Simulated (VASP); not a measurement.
# AlN in VASP: a series of runs

Aim: see how the results for AlN move with the level of theory and the settings. Levels: r2SCAN, PBE. Tasks: single point.

Program: VASP 6.6.1. These are calculated values, not measurements. Logs are shortened: lines on timing, memory, paths and dates and some standing lists are left out, and cuts for length are marked.

**1. The cell of the first run**

The cell holds a slab with vacuum, 2 atoms: a = 3.011 Å, b = 3.011 Å, c = 24.600 Å, α = 90.00°, β = 90.00°, γ = 120.00°.

**2. Single point, r2SCAN (strain -3.0%)**

POSCAR reads:

```
AlN
1.0
    3.0111106720      0.0000000000      0.0000000000
   -1.5055553360      2.6076983356      0.0000000000
    0.0000000000      0.0000000000     24.6000000000
Al N
1 1
Direct
    0.3333333333      0.6666666667      0.3333333333
    0.6666666667      0.3333333333      0.3333333333
```

INCAR.step1 reads:

```
SYSTEM = AlN
ALGO = Normal ; DIPOL = 0.5 0.5 0.333
EDIFF = 1E-5 ; ENCUT = 580
GGA = PE ; GGA_COMPAT = .False.
IDIPOL = 3 ; ISMEAR = 0
LASPH = .True. ; LCHARG = .False.
LDIPOL = .True. ; LREAL = .False.
LWAVE = .True. ; NBANDS = 11
NELM = 120 ; NELMDL = -8
PREC = Accurate ; SIGMA = 0.01
```

INCAR.step2 reads:

```
SYSTEM = AlN
ALGO = Normal ; DIPOL = 0.5 0.5 0.333
EDIFF = 1E-6 ; ENCUT = 580
GGA_COMPAT = .False. ; IDIPOL = 3
ISIF = 2 ; ISMEAR = 0
ISTART = 1 ; LASPH = .True.
LCHARG = .False. ; LDIPOL = .True.
LMIXTAU = .True. ; LREAL = .False.
LWAVE = .False. ; METAGGA = R2SCAN
NBANDS = 11 ; NELM = 120
PREC = Accurate ; SIGMA = 0.01
```

KPOINTS reads:

```
k-points
0
Gamma
  12 12 1
  0 0 0
```

Potentials or basis: VASP PAW PBE potentials, release 64 (Al, N).

Command:

```sh
$ cat potpaw_PBE.64/Al/POTCAR potpaw_PBE.64/N/POTCAR > POTCAR
$ cp INCAR.step1 INCAR
$ mpirun -np 1 vasp_std > vasp.out
$ cp INCAR.step2 INCAR
$ mpirun -np 1 vasp_std > vasp.out
```

OUTCAR:

```text
SYSTEM = AlN
   EDIFF = 1E-6
   ENCUT = 580
   ISIF = 2
   ISMEAR = 0
   ISTART = 1
   LASPH = .True.
   LREAL = .False.
   METAGGA = R2SCAN
   NELM = 120
   PREC = Accurate

 ion  position               nearest neighbor table
   1  0.333  0.667  0.333-   2 1.74   2 1.74   2 1.74
   2  0.667  0.333  0.333-   1 1.74   1 1.74   1 1.74

  LATTYP: Found a hexagonal cell.
 ALAT       =     3.0111106720
 C/A-ratio  =     8.1697428888

  Lattice vectors:

 A1 = (   3.0111106720,   0.0000000000,   0.0000000000)
 A2 = (  -1.5055553360,   2.6076983356,   0.0000000000)
 A3 = (   0.0000000000,   0.0000000000,  24.6000000000)

Analysis of symmetry for initial positions (statically):
=====================================================================
 Subroutine PRICEL returns:
 Original cell was already a primitive cell.

 Routine SETGRP: Setting up the symmetry group for a
 hexagonal supercell.

 Subroutine GETGRP returns: Found 12 space group operations
 (whereof  6 operations were pure point group operations)
 out of a pool of 24 trial point group operations.

The static configuration has the point symmetry C_3v.
 The point group associated with its full space group is D_3h.

Analysis of symmetry for dynamics (positions and initial velocities):
=====================================================================
 Subroutine PRICEL returns:
 Original cell was already a primitive cell.

 Routine SETGRP: Setting up the symmetry group for a
 hexagonal supercell.

 Subroutine GETGRP returns: Found 12 space group operations
 (whereof  6 operations were pure point group operations)
 out of a pool of 24 trial point group operations.

The dynamic configuration has the point symmetry C_3v.
 The point group associated with its full space group is D_3h.

 Subroutine INISYM returns: Found 12 space group operations
 (whereof  6 operations are pure point group operations),
 and found     1 'primitive' translations

----------------------------------------------------------------------------------------

                                     Primitive cell

  volume of cell :     193.1609

  direct lattice vectors                    reciprocal lattice vectors
     3.011110672  0.000000000  0.000000000     0.332103369  0.191739970  0.000000000
    -1.505555336  2.607698336  0.000000000     0.000000000  0.383479940  0.000000000
     0.000000000  0.000000000 24.600000000     0.000000000  0.000000000  0.040650407

  length of vectors
     3.011110672  3.011110672 24.600000000     0.383479940  0.383479940  0.040650407

  position of ions in fractional coordinates (direct lattice)
     0.333333333  0.666666667  0.333333333
     0.666666667  0.333333333  0.333333333

  ion indices of the primitive-cell ions
   primitive index   ion index
                 1           1
                 2           2

----------------------------------------------------------------------------------------

 KPOINTS: k-points

Automatic generation of k-mesh.
 Grid dimensions read from file:
 generate k-points for:   12   12    1

 Generating k-lattice:

  Cartesian coordinates                     Fractional coordinates (reciprocal lattice)
     0.027675281  0.015978331  0.000000000     0.083333333  0.000000000  0.000000000
     0.000000000  0.031956662  0.000000000     0.000000000  0.083333333  0.000000000
     0.000000000  0.000000000  0.040650407     0.000000000  0.000000000  1.000000000

  Length of vectors
     0.031956662  0.031956662  0.040650407

  Shift w.r.t. Gamma in fractional coordinates (k-lattice)
     0.000000000  0.000000000  0.000000000

 Subroutine IBZKPT returns following result:
 ===========================================

 Found     19 irreducible k-points:

 Following reciprocal coordinates:
            Coordinates               Weight
  0.000000  0.000000  0.000000      1.000000
  0.083333  0.000000  0.000000      6.000000
  0.166667 -0.000000  0.000000      6.000000
  0.250000 -0.000000  0.000000      6.000000
  0.333333 -0.000000  0.000000      6.000000
  0.416667 -0.000000  0.000000      6.000000
[... 11 lines left out ...]
  0.333333  0.250000  0.000000     12.000000
  0.333333  0.333333  0.000000      2.000000
   k-points           NKPTS =     19   k-points in BZ     NKDIM =     19   number of bands    NBANDS=     11
   number of dos      NEDOS =    301   number of ions     NIONS =      2
   total plane-waves  NPLWV = 112896
   dimension x,y,z NGX =    24 NGY =   24 NGZ =  196
   dimension x,y,z NGXF=    48 NGYF=   48 NGZF=  392
   ions per type =               1   1
   NGX,Y,Z   is equivalent  to a cutoff of  13.25, 13.25, 13.25 a.u.
   NGXF,Y,Z  is equivalent  to a cutoff of  26.50, 26.50, 26.49 a.u.
 SYSTEM =  AlN
   PREC   = accura    normal or accurate (medium, high low for compatibility)
   ISTART =      1    job   : 0-new  1-cont  2-samecut
   ICHARG =      0    charge: 1-file 2-atom 10-const
   ISPIN  =      1    spin polarized calculation?
   LNONCOLLINEAR =      F non collinear calculations
   LSORBIT =      F    spin-orbit coupling
   LASPH  =      T    aspherical Exc in radial PAW
   ENCUT  =  580.0 eV  42.63 Ry    6.53 a.u.   5.91  5.91 48.31*2*pi/ulx,y,z
   NELM   =    120;   NELMIN=  2; NELMDL=  0     # of ELM steps
   EDIFF  = 0.1E-05   stopping-criterion for ELM
   LREAL  =      F    real-space projection
   EDIFFG = 0.1E-04   stopping-criterion for IOM
   NSW    =      0    number of steps for IOM
   IBRION =     -1    ionic relax: 0-MD 1-quasi-New 2-CG
   NFREE  =      0    steps in history (QN), initial steepest desc. (CG)
   ISIF   =      2    stress and relaxation
   ISYM   =      2    0-nonsym 1-usesym 2-fastsym
   POTIM  = 0.5000    time-step for ionic-motion
   TEBEG  =    0.0;   TEEND  =   0.0 temperature during run
   PSTRESS=    0.0 pullay stress
   NELECT =       8.0000    total number of electrons
   NUPDOWN=      -1.0000    fix difference up-down
   EMIN   =  10.00;   EMAX   =-10.00  energy-range for DOS
   EFERMI =   0.00;   METHOD = LEGACY
   ISMEAR =     0;   SIGMA  =   0.01  broadening in eV -4-tet -1-fermi 0-gaus
   EFERMI_NEDOS =   21; number of points for ismear=-14 and -15
   IALGO  =     38    algorithm
   IMIX   =      4    mixing-type and parameters
     AMIX     =   0.40;   BMIX     =  1.00
     AMIX_MAG =   1.60;   BMIX_MAG =  1.00
  volume/ion in A,a.u.               =      96.58       651.76
  Fermi-wavevector in a.u.,A,eV,Ry     =   0.566411  1.070362  4.365042  0.320822
  Thomas-Fermi vector in A             =   1.604796
   LORBIT       =      0    0 simple, 1 ext, 2 COOP (PROOUT), +10 PAW based schemes
   METAGGA = R2SCAN    functional components
   LHFCALC =     F    Hartree Fock is set to
   AEXX    =    0.0000 exact exchange contribution
   IVDW    =     0    specifies the selected vdW correction
   LEPSILON=     F    determine dielectric tensor
   LRPA    =     F    only Hartree local field effects (RPA)
 non-spin polarized calculation
 Gauss-broadening in eV      SIGMA  =   0.01
  energy-cutoff  :      580.00
  volume of cell :      193.16
 maximum number of plane-waves:      6169
 NGX is ok and might be reduce to    24
   NGX = 11   NGY = 11   NGZ = 97

 number of electron       8.0000000 magnetization

 dipolmoment           0.000000      0.000000      0.000000 electrons x Angstroem

 Free energy of the ion-electron system (eV)
  ---------------------------------------------------
  ext. energy  EPLUGINS =         0.00000000
  ---------------------------------------------------
  free energy    TOTEN  =       -17.91692071 eV

  energy without entropy =      -17.91692071  energy(sigma->0) =      -17.91692071

 E-fermi :  -4.3405     XC(G=0):  -1.6868

 val. band max:       -4.3885478980   @ k =   0.3333   0.3333   0.0000
 cond. band min:      -0.6898078905   @ k =   0.0000   0.0000   0.0000
 fundamental gap:      3.6987400075
 Fermi energy:        -4.3405258791

 k-point     1 :       0.0000    0.0000    0.0000
  band No.  band energies     occupation
      1     -19.1342      2.00000
      2      -6.9042      2.00000
      3      -4.9695      2.00000
      4      -4.9695      2.00000
      5      -0.6898      0.00000
      6       1.0664      0.00000
      7       1.2748      0.00000
      8       1.8488      0.00000
      9       1.9234      0.00000
     10       3.1290      0.00000
     11       3.1352      0.00000

 k-point     2 :       0.0833    0.0000    0.0000
  band No.  band energies     occupation
      1     -19.0486      2.00000
      2      -6.7980      2.00000
      3      -5.3483      2.00000
      4      -5.0251      2.00000
      5      -0.4538      0.00000
      6       1.2003      0.00000
      7       1.4304      0.00000
      8       1.9892      0.00000
      9       2.0904      0.00000
     10       3.2606      0.00000
     11       3.3068      0.00000

 k-point     3 :       0.1667   -0.0000    0.0000
  band No.  band energies     occupation
      1     -18.8037      2.00000
      2      -6.4890      2.00000
      3      -6.2578      2.00000
      4      -5.1721      2.00000
      5       0.1335      0.00000
      6       1.5830      0.00000
      7       1.8947      0.00000
      8       2.4031      0.00000
      9       2.5738      0.00000
     10       3.6170      0.00000
     11       3.8084      0.00000

 k-point     4 :       0.2500   -0.0000    0.0000
  band No.  band energies     occupation
      1     -18.4371      2.00000
      2      -7.3466      2.00000
      3      -6.0115      2.00000
      4      -5.3619      2.00000
      5       0.9415      0.00000
      6       2.1059      0.00000
      7       2.6633      0.00000
      8       3.0648      0.00000
      9       3.3427      0.00000
     10       4.1334      0.00000
     11       4.5591      0.00000

 k-point     5 :       0.3333   -0.0000    0.0000
  band No.  band energies     occupation
      1     -18.0223      2.00000
      2      -8.3607      2.00000
      3      -5.5405      2.00000
      4      -5.4419      2.00000
      5       1.8997      0.00000
      6       2.3672      0.00000
      7       3.7302      0.00000
      8       3.9648      0.00000
      9       4.3344      0.00000
     10       4.8172      0.00000
     11       5.2429      0.00000
[... 141 lines left out ...]
 k-point    16 :       0.4167    0.1667    0.0000
  band No.  band energies     occupation
      1     -17.4404      2.00000
      2      -9.0397      2.00000
      3      -6.6651      2.00000
      4      -4.5743      2.00000
      5       2.2566      0.00000
      6       4.1831      0.00000
      7       5.4367      0.00000
      8       6.0367      0.00000
      9       7.0857      0.00000
     10       7.2594      0.00000
     11       7.3627      0.00000

 k-point    17 :       0.2500    0.2500    0.0000
  band No.  band energies     occupation
      1     -17.5679      2.00000
      2      -8.5761      2.00000
      3      -6.9195      2.00000
      4      -4.7789      2.00000
      5       2.5645      0.00000
      6       3.5780      0.00000
      7       5.4201      0.00000
      8       5.5062      0.00000
      9       5.9483      0.00000
     10       6.1168      0.00000
     11       6.1506      0.00000

 k-point    18 :       0.3333    0.2500    0.0000
  band No.  band energies     occupation
      1     -17.3834      2.00000
      2      -8.6487      2.00000
      3      -7.3919      2.00000
      4      -4.4914      2.00000
      5       2.6216      0.00000
      6       4.6543      0.00000
      7       5.3994      0.00000
      8       5.8898      0.00000
      9       6.9408      0.00000
     10       7.0580      0.00000
     11       7.4184      0.00000

 k-point    19 :       0.3333    0.3333    0.0000
  band No.  band energies     occupation
      1     -17.3175      2.00000
      2      -8.1780      2.00000
      3      -8.1028      2.00000
      4      -4.3885      2.00000
      5       2.8558      0.00000
      6       4.8335      0.00000
      7       5.1949      0.00000
      8       6.1823      0.00000
      9       7.5088      0.00000
     10       8.3396      0.00000
     11       8.5736      0.00000

------------------------ aborting loop because EDIFF is reached ----------------------------------------

 vacuum level on the upper side and lower side of the slab       (xc-potential included)         0.006         0.007

  FORCE on cell =-STRESS in cart. coord.  units (eV):
  Direction    XX          YY          ZZ          XY          YZ          ZX
  --------------------------------------------------------------------------------------
  -------------------------------------------------------------------------------------
  Total        3.9157309      3.9157309     -0.0061903      0.0000000      0.0000000      0.0000000
  in kB       32.4791192     32.4791192     -0.0513453      0.0000000      0.0000000      0.0000000
  external PRESSURE =      21.6356310 kB  Pullay stress =       0.0000000 kB

 VOLUME and BASIS-vectors are now :
 -----------------------------------------------------------------------------
  energy-cutoff  :      580.00
  volume of cell :      193.16
      direct lattice vectors                 reciprocal lattice vectors
     3.011110672  0.000000000  0.000000000     0.332103369  0.191739970  0.000000000
    -1.505555336  2.607698336  0.000000000     0.000000000  0.383479940  0.000000000
     0.000000000  0.000000000 24.600000000     0.000000000  0.000000000  0.040650407

 POSITION                                       TOTAL-FORCE (eV/Angst)
 -----------------------------------------------------------------------------------
     -0.00000      1.73847      8.20000        -0.000000     -0.000000      0.000000
      1.50556      0.86923      8.20000         0.000000      0.000000     -0.000000
 -----------------------------------------------------------------------------------
    total drift:                               -0.000001      0.000001      0.000012

  FREE ENERGIE OF THE ION-ELECTRON SYSTEM (eV)
  ---------------------------------------------------
  free  energy   TOTEN  =       -17.9169207070 eV

  energy  without entropy=      -17.9169207070  energy(sigma->0) =      -17.91692071

 vacuum level on the upper side and lower side of the slab         1.196         1.196
```

It took 4.6 min on 1 thread of Intel Xeon 8481C, shared host; peak memory 0.38 GiB.

What came out:

```yaml
Free_energy: -17.9169 eV
Band_gap_on_the_k_mesh: 3.70 eV (least direct gap 4.28 eV)
```

Caveat: the cell differs from its parent crystal (strain -3.0%); the PAW data sets were made with another functional, which shifts forces and pressure a little.

[end of part 1 of 2]
